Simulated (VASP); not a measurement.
# PbS2 (P1) in VASP: single point with r2SCAN

Aim: the single point of PbS2 with r2SCAN.

Everything below comes from runs of VASP 6.6.1. Logs are shortened: lines on timing, memory, paths and dates and some standing lists are left out, and cuts for length are marked.

## (1) The cell of the first run

The typed cell holds 24 atoms: a = 9.518 Å, b = 9.518 Å, c = 9.518 Å, α = 60.00°, β = 60.00°, γ = 60.00°.

## (2) Single point, r2SCAN

The input, POSCAR:

```
PbS2
1.0
    0.0000000000      6.7304100760      6.7304100760
    6.7304100760      0.0000000000      6.7304100760
    6.7304100760      6.7304100760      0.0000000000
Pb S
8 16
Direct
    0.0006047180     -0.0007928194      0.0005051698
   -0.0008624289     -0.0017888212      0.5003576992
   -0.0016071829      0.4996728226      0.0013887712
   -0.0017289437      0.5021277250      0.5014935883
    0.4991038380      0.0023703608     -0.0011276430
    0.5017770778     -0.0010716286      0.5012044529
    0.4987237720      0.5007810017     -0.0005899343
    0.5009442905      0.4993720237      0.4988687854
    0.1360707579      0.1193861876      0.1204345635
    0.3747013884      0.3746860847      0.3751197879
    0.1305004435      0.1159011845      0.6202509881
    0.3786673429      0.3744650729      0.8751088616
    0.1275466859      0.6279759260      0.1256114398
    0.3749494416      0.8744803710      0.3787600564
    0.1220901090      0.6349744595      0.6188824237
    0.3801260207      0.8711307237      0.8726457874
    0.6273836887      0.1295981211      0.1273842887
    0.8744595699      0.3739726809      0.3724556857
    0.6163186868      0.1266393118      0.6279300150
    0.8808108916      0.3691260223      0.8702240181
    0.6221160305      0.6261830932      0.1231684237
    0.8749992844      0.8790528264      0.3749263375
    0.6211871866      0.6247122319      0.6264445186
    0.8777510483      0.8733813295      0.8770742694
```

The input, INCAR.step1:

```
PREC = Accurate ; ENCUT = 520
ISMEAR = -1 ; SIGMA = 0.02
LREAL = Auto ; LASPH = True
NELM = 60 ; NBANDS = 122
GGA = PE ; ALGO = Normal
EDIFF = 1E-4 ; LWAVE = True
LCHARG = False
```

The input, INCAR.step2:

```
PREC = Accurate ; ENCUT = 520
EDIFF = 1E-7 ; ISMEAR = -1
SIGMA = 0.02 ; LREAL = Auto
LASPH = True ; NELM = 60
ALGO = Normal ; ISIF = 2
LWAVE = False ; LCHARG = False
METAGGA = R2SCAN ; LMIXTAU = True
NBANDS = 122 ; ISTART = 1
```

The input, KPOINTS:

```
Automatic mesh
0
Gamma
  2 2 2
```

Potentials or basis: VASP PAW PBE potentials, release 64 (Pb_d, S).

Run with:

```bash
cat potpaw_PBE.64/Pb_d/POTCAR potpaw_PBE.64/S/POTCAR > POTCAR
cp INCAR.step1 INCAR
mpirun -np 1 vasp_std > vasp.out
cp INCAR.step2 INCAR
mpirun -np 1 vasp_std > vasp.out
```

OUTCAR:

```text
PREC = Accurate
   ENCUT = 520
   EDIFF = 1E-7
   ISMEAR = -1
   LREAL = Auto
   LASPH = True
   NELM = 60
   ISIF = 2
   METAGGA = R2SCAN
   ISTART = 1

 ion  position               nearest neighbor table
   1  0.001  0.999  0.001-  20 2.88  13 2.89  24 2.89  17 2.90  22 2.91   9 2.92  16 2.95  11 2.96

   2  0.999  0.998  0.500-  15 2.82  22 2.87  11 2.87  18 2.92  14 2.92  24 2.93   9 2.95  19 2.98

   3  0.998  0.500  0.001-  18 2.88  24 2.90  21 2.92  20 2.95  12 2.96   9 2.96  13 2.97  15 2.97

   4  0.998  0.502  0.501-  20 2.87  15 2.91  13 2.92  10 2.93  22 2.93  23 2.93  18 2.96  11 3.00

   5  0.499  0.002  0.999-   9 2.82  19 2.88  12 2.89  21 2.92  16 2.93  24 2.94  14 2.95  17 2.98

   6  0.502  0.999  0.501-  19 2.87  16 2.89  11 2.89  22 2.90  14 2.90  17 2.91  23 2.91  10 2.92

   7  0.499  0.501  0.999-  16 2.88  12 2.88  13 2.89  17 2.89  21 2.90  23 2.90  10 2.92  20 2.97

   8  0.501  0.499  0.499-  19 2.90  23 2.90  18 2.90  10 2.91  14 2.92  21 2.92  12 2.92  15 2.95

   9  0.136  0.119  0.120-   5 2.82   1 2.92   2 2.95   3 2.96
  10  0.375  0.375  0.375-   8 2.91   7 2.92   6 2.92   4 2.93
  11  0.131  0.116  0.620-   2 2.87   6 2.89   1 2.96   4 3.00
  12  0.379  0.374  0.875-   7 2.88   5 2.89   8 2.92   3 2.96
  13  0.128  0.628  0.126-   7 2.89   1 2.89   4 2.92   3 2.97
  14  0.375  0.874  0.379-   6 2.90   8 2.92   2 2.92   5 2.95
[... 8 lines left out ...]
  23  0.621  0.625  0.626-   7 2.90   8 2.90   6 2.91   4 2.93
  24  0.878  0.873  0.877-   1 2.89   3 2.90   2 2.93   5 2.94

  LATTYP: Found a face centered cubic cell.
 ALAT       =    13.4608201520

  Lattice vectors:

 A1 = (   0.0000000000,   6.7304100760,   6.7304100760)
 A2 = (   6.7304100760,   0.0000000000,   6.7304100760)
 A3 = (   6.7304100760,   6.7304100760,   0.0000000000)

Analysis of symmetry for initial positions (statically):
=====================================================================
 Subroutine PRICEL returns:
 Original cell was already a primitive cell.

 Routine SETGRP: Setting up the symmetry group for a
 face centered cubic supercell.

 Subroutine GETGRP returns: Found  1 space group operations
 (whereof  1 operations were pure point group operations)
 out of a pool of 48 trial point group operations.

The static configuration has the point symmetry C_1 .

Analysis of symmetry for dynamics (positions and initial velocities):
=====================================================================
 Subroutine PRICEL returns:
 Original cell was already a primitive cell.

 Routine SETGRP: Setting up the symmetry group for a
 face centered cubic supercell.

 Subroutine GETGRP returns: Found  1 space group operations
 (whereof  1 operations were pure point group operations)
 out of a pool of 48 trial point group operations.

The dynamic configuration has the point symmetry C_1 .

 Subroutine INISYM returns: Found  1 space group operations
 (whereof  1 operations are pure point group operations),
 and found     1 'primitive' translations

----------------------------------------------------------------------------------------

                                     Primitive cell

  volume of cell :     609.7539

  direct lattice vectors                    reciprocal lattice vectors
     0.000000000  6.730410076  6.730410076    -0.074289678  0.074289678  0.074289678
     6.730410076  0.000000000  6.730410076     0.074289678 -0.074289678  0.074289678
     6.730410076  6.730410076  0.000000000     0.074289678  0.074289678 -0.074289678

  length of vectors
     9.518237210  9.518237210  9.518237210     0.128673497  0.128673497  0.128673497

  position of ions in fractional coordinates (direct lattice)
     0.000604718  0.999207181  0.000505170
     0.999137571  0.998211179  0.500357699
     0.998392817  0.499672823  0.001388771
     0.998271056  0.502127725  0.501493588
     0.499103838  0.002370361  0.998872357
     0.501777078  0.998928371  0.501204453
[... 16 lines left out ...]
     0.621187187  0.624712232  0.626444519
     0.877751048  0.873381329  0.877074269

  ion indices of the primitive-cell ions
   primitive index   ion index
                 1           1
                 2           2
                 3           3
                 4           4
                 5           5
                 6           6
[... 16 lines left out ...]
                23          23
                24          24

----------------------------------------------------------------------------------------

 KPOINTS: Automatic mesh

Automatic generation of k-mesh.
 Grid dimensions read from file:
 generate k-points for:    2    2    2

 Generating k-lattice:

  Cartesian coordinates                     Fractional coordinates (reciprocal lattice)
    -0.037144839  0.037144839  0.037144839     0.500000000  0.000000000  0.000000000
     0.037144839 -0.037144839  0.037144839     0.000000000  0.500000000  0.000000000
     0.037144839  0.037144839 -0.037144839     0.000000000  0.000000000  0.500000000

  Length of vectors
     0.064336749  0.064336749  0.064336749

  Shift w.r.t. Gamma in fractional coordinates (k-lattice)
     0.000000000  0.000000000  0.000000000

 Subroutine IBZKPT returns following result:
 ===========================================

 Found      8 irreducible k-points:

 Following reciprocal coordinates:
            Coordinates               Weight
  0.000000  0.000000  0.000000      1.000000
  0.500000  0.000000  0.000000      1.000000
  0.000000  0.500000  0.000000      1.000000
  0.000000  0.000000  0.500000      1.000000
  0.500000  0.500000  0.500000      1.000000
  0.500000  0.500000  0.000000      1.000000
  0.000000  0.500000  0.500000      1.000000
  0.500000  0.000000  0.500000      1.000000
   k-points           NKPTS =      8   k-points in BZ     NKDIM =      8   number of bands    NBANDS=    122
   number of dos      NEDOS =    301   number of ions     NIONS =     24
   total plane-waves  NPLWV = 373248
   dimension x,y,z NGX =    72 NGY =   72 NGZ =   72
   dimension x,y,z NGXF=   144 NGYF=  144 NGZF=  144
   ions per type =               8  16
   NGX,Y,Z   is equivalent  to a cutoff of  12.58, 12.58, 12.58 a.u.
   NGXF,Y,Z  is equivalent  to a cutoff of  25.15, 25.15, 25.15 a.u.
 SYSTEM =  unknown system
   PREC   = accura    normal or accurate (medium, high low for compatibility)
   ISTART =      1    job   : 0-new  1-cont  2-samecut
   ICHARG =      0    charge: 1-file 2-atom 10-const
   ISPIN  =      1    spin polarized calculation?
   LNONCOLLINEAR =      F non collinear calculations
   LSORBIT =      F    spin-orbit coupling
   LASPH  =      T    aspherical Exc in radial PAW
   ENCUT  =  520.0 eV  38.22 Ry    6.18 a.u.  17.70 17.70 17.70*2*pi/ulx,y,z
   NELM   =     60;   NELMIN=  2; NELMDL=  0     # of ELM steps
   EDIFF  = 0.1E-06   stopping-criterion for ELM
   LREAL  =      T    real-space projection
   EDIFFG = 0.1E-05   stopping-criterion for IOM
   NSW    =      0    number of steps for IOM
   IBRION =     -1    ionic relax: 0-MD 1-quasi-New 2-CG
   NFREE  =      0    steps in history (QN), initial steepest desc. (CG)
   ISIF   =      2    stress and relaxation
   ISYM   =      2    0-nonsym 1-usesym 2-fastsym
   POTIM  = 0.5000    time-step for ionic-motion
   TEBEG  =    0.0;   TEEND  =   0.0 temperature during run
   PSTRESS=    0.0 pullay stress
   NELECT =     208.0000    total number of electrons
   NUPDOWN=      -1.0000    fix difference up-down
   EMIN   =  10.00;   EMAX   =-10.00  energy-range for DOS
   EFERMI =   0.00;   METHOD = LEGACY
   ISMEAR =    -1;   SIGMA  =   0.02  broadening in eV -4-tet -1-fermi 0-gaus
   EFERMI_NEDOS =   21; number of points for ismear=-14 and -15
   IALGO  =     38    algorithm
   IMIX   =      4    mixing-type and parameters
     AMIX     =   0.40;   BMIX     =  1.00
     AMIX_MAG =   1.60;   BMIX_MAG =  1.00
  volume/ion in A,a.u.               =      25.41       171.45
  Fermi-wavevector in a.u.,A,eV,Ry     =   1.143873  2.161606 17.802476  1.308445
  Thomas-Fermi vector in A             =   2.280567
   LORBIT       =      0    0 simple, 1 ext, 2 COOP (PROOUT), +10 PAW based schemes
   METAGGA = R2SCAN    functional components
   LHFCALC =     F    Hartree Fock is set to
   AEXX    =    0.0000 exact exchange contribution
   IVDW    =     0    specifies the selected vdW correction
   LEPSILON=     F    determine dielectric tensor
   LRPA    =     F    only Hartree local field effects (RPA)
 non-spin polarized calculation
  energy-cutoff  :      520.00
  volume of cell :      609.75
 maximum number of plane-waves:     16446
 NGX is ok and might be reduce to    72
   NGX = 35   NGY = 35   NGZ = 35

 number of electron     208.0000007 magnetization

 Free energy of the ion-electron system (eV)
  ---------------------------------------------------
  ext. energy  EPLUGINS =         0.00000000
  ---------------------------------------------------
  free energy    TOTEN  =      -571.85524063 eV

  energy without entropy =     -571.77371711  energy(sigma->0) =     -571.81447887

 E-fermi :   3.9509     XC(G=0):  -9.9233

 val. band max:        3.9486205033   @ k =   0.0000   0.5000   0.5000
 cond. band min:       3.9531650146   @ k =   0.5000   0.0000   0.5000
 fundamental gap:      0.0045445113
 Fermi energy:         3.9509396170

 k-point     1 :       0.0000    0.0000    0.0000
  band No.  band energies     occupation
      1     -13.0162      2.00000
      2     -13.0081      2.00000
      3     -13.0064      2.00000
      4     -12.9747      2.00000
      5     -12.9669      2.00000
      6     -12.9567      2.00000
[... 108 lines left out ...]
    115       7.0434      0.00000
    116       8.0333      0.00000

 k-point     2 :       0.5000    0.0000    0.0000
  band No.  band energies     occupation
      1     -13.0012      2.00000
      2     -12.9955      2.00000
      3     -12.9863      2.00000
      4     -12.9660      2.00000
      5     -12.9502      2.00000
      6     -12.9430      2.00000
[... 108 lines left out ...]
    115       7.9163      0.00000
    116       7.9182      0.00000

 k-point     3 :       0.0000    0.5000    0.0000
  band No.  band energies     occupation
      1     -12.9982      2.00000
      2     -12.9929      2.00000
      3     -12.9799      2.00000
      4     -12.9665      2.00000
      5     -12.9622      2.00000
      6     -12.9567      2.00000
[... 108 lines left out ...]
    115       7.9102      0.00000
    116       7.9171      0.00000

 k-point     4 :       0.0000    0.0000    0.5000
  band No.  band energies     occupation
      1     -12.9936      2.00000
      2     -12.9873      2.00000
      3     -12.9786      2.00000
      4     -12.9762      2.00000
      5     -12.9669      2.00000
      6     -12.9590      2.00000
[... 108 lines left out ...]
    115       7.9366      0.00000
    116       7.9514      0.00000

 k-point     5 :       0.5000    0.5000    0.5000
  band No.  band energies     occupation
      1     -13.0033      2.00000
      2     -12.9907      2.00000
      3     -12.9833      2.00000
      4     -12.9640      2.00000
      5     -12.9459      2.00000
      6     -12.9453      2.00000
[... 108 lines left out ...]
    115       7.9031      0.00000
    116       7.9350      0.00000

 k-point     6 :       0.5000    0.5000    0.0000
  band No.  band energies     occupation
      1     -12.9824      2.00000
      2     -12.9801      2.00000
      3     -12.9739      2.00000
      4     -12.9690      2.00000
      5     -12.9640      2.00000
      6     -12.9612      2.00000
[... 108 lines left out ...]
    115       8.4641      0.00000
    116       8.4855      0.00000

 k-point     7 :       0.0000    0.5000    0.5000
  band No.  band energies     occupation
      1     -12.9936      2.00000
      2     -12.9875      2.00000
      3     -12.9853      2.00000
      4     -12.9540      2.00000
      5     -12.9466      2.00000
      6     -12.9356      2.00000
[... 108 lines left out ...]
    115       8.4701      0.00000
    116       8.4965      0.00000

 k-point     8 :       0.5000    0.0000    0.5000
  band No.  band energies     occupation
      1     -12.9849      2.00000
      2     -12.9827      2.00000
      3     -12.9777      2.00000
      4     -12.9641      2.00000
      5     -12.9624      2.00000
      6     -12.9535      2.00000
[... 108 lines left out ...]
    115       8.4703      0.00000
    116       8.4846      0.00000
 [bands above 116 left out]

------------------------ aborting loop because EDIFF is reached ----------------------------------------

  FORCE on cell =-STRESS in cart. coord.  units (eV):
  Direction    XX          YY          ZZ          XY          YZ          ZX
  --------------------------------------------------------------------------------------
  -------------------------------------------------------------------------------------
  Total       -1.5038651     -2.0464812     -1.4944558      0.0753215      0.0964574     -0.3812571
  in kB       -3.9515264     -5.3772937     -3.9268026      0.1979133      0.2534495     -1.0017837
  external PRESSURE =      -4.4185409 kB  Pullay stress =       0.0000000 kB

 VOLUME and BASIS-vectors are now :
 -----------------------------------------------------------------------------
  energy-cutoff  :      520.00
  volume of cell :      609.75
      direct lattice vectors                 reciprocal lattice vectors
     0.000000000  6.730410076  6.730410076    -0.074289678  0.074289678  0.074289678
     6.730410076  0.000000000  6.730410076     0.074289678 -0.074289678  0.074289678
     6.730410076  6.730410076  0.000000000     0.074289678  0.074289678 -0.074289678

 POSITION                                       TOTAL-FORCE (eV/Angst)
 -----------------------------------------------------------------------------------
      6.72847      0.00747      6.72914        -0.035849      0.030751      0.039603
     10.08598     10.09222     13.44298         0.077281     -0.083225      0.058358
      3.37235      6.72894     10.08260        -0.080329      0.008913      0.048586
      6.75478     10.09403     10.09830        -0.081693     -0.049079     -0.012936
      6.73877     10.08199      3.37513        -0.016023      0.127515      0.063656
     10.09651      6.75048     10.10036        -0.018525     -0.009458      0.007099
[... 16 lines left out ...]
      8.42080      8.39707      8.38541         0.121152     -0.044796     -0.000039
     11.78128     11.81069     11.78584         0.207632     -0.039044      0.016270
 -----------------------------------------------------------------------------------
    total drift:                               -0.002698     -0.004498      0.005361

  FREE ENERGIE OF THE ION-ELECTRON SYSTEM (eV)
  ---------------------------------------------------
  free  energy   TOTEN  =      -571.8552406323 eV

  energy  without entropy=     -571.7737171115  energy(sigma->0) =     -571.81447887
```

Wall time 2.3 h (1 thread of Oxide Virtual Turin-like, shared host); peak memory 1 GiB.

Results:

```
Free energy            : -571.8552 eV
Pressure               : -0.4 GPa
Largest force          : 0.289 eV/Å
Band gap on the k mesh : zero (bands 104 and 105 overlap by 0.25 eV)
```

Forces in eV/Å, atoms in the order of the input:
```
Pb  -0.036  0.031  0.040
Pb   0.077 -0.083  0.058
Pb  -0.080  0.009  0.049
Pb  -0.082 -0.049 -0.013
Pb  -0.016  0.128  0.064
Pb  -0.019 -0.009  0.007
Pb  -0.033  0.050 -0.008
Pb   0.017 -0.030 -0.018
S   -0.143  0.129 -0.078
S   -0.057  0.118 -0.084
S   -0.159  0.070 -0.024
S   -0.069  0.114  0.084
S    0.120  0.097  0.155
S   -0.015  0.161  0.166
S    0.002 -0.129  0.146
S   -0.117 -0.098  0.054
S    0.164  0.017 -0.018
S    0.028  0.037 -0.143
S    0.032 -0.051 -0.140
S   -0.159 -0.007 -0.159
S    0.087 -0.253 -0.111
S    0.128 -0.166 -0.043
S    0.121 -0.045  0.000
S    0.208 -0.039  0.016
```

Stress tensor (GPa, compression positive):
```
-0.40  0.02 -0.10
 0.02 -0.54  0.03
-0.10  0.03 -0.39
```

Caveat: the k points lie up to 0.40 Å⁻¹ apart; the structure was generated, so it needn't be the stable form of PbS2; semilocal functionals underestimate gaps, and a narrow one can read as zero; the PAW data sets were made with another functional, which shifts forces and pressure a little; spin-orbit coupling is left out, which moves the levels of the heavy elements.
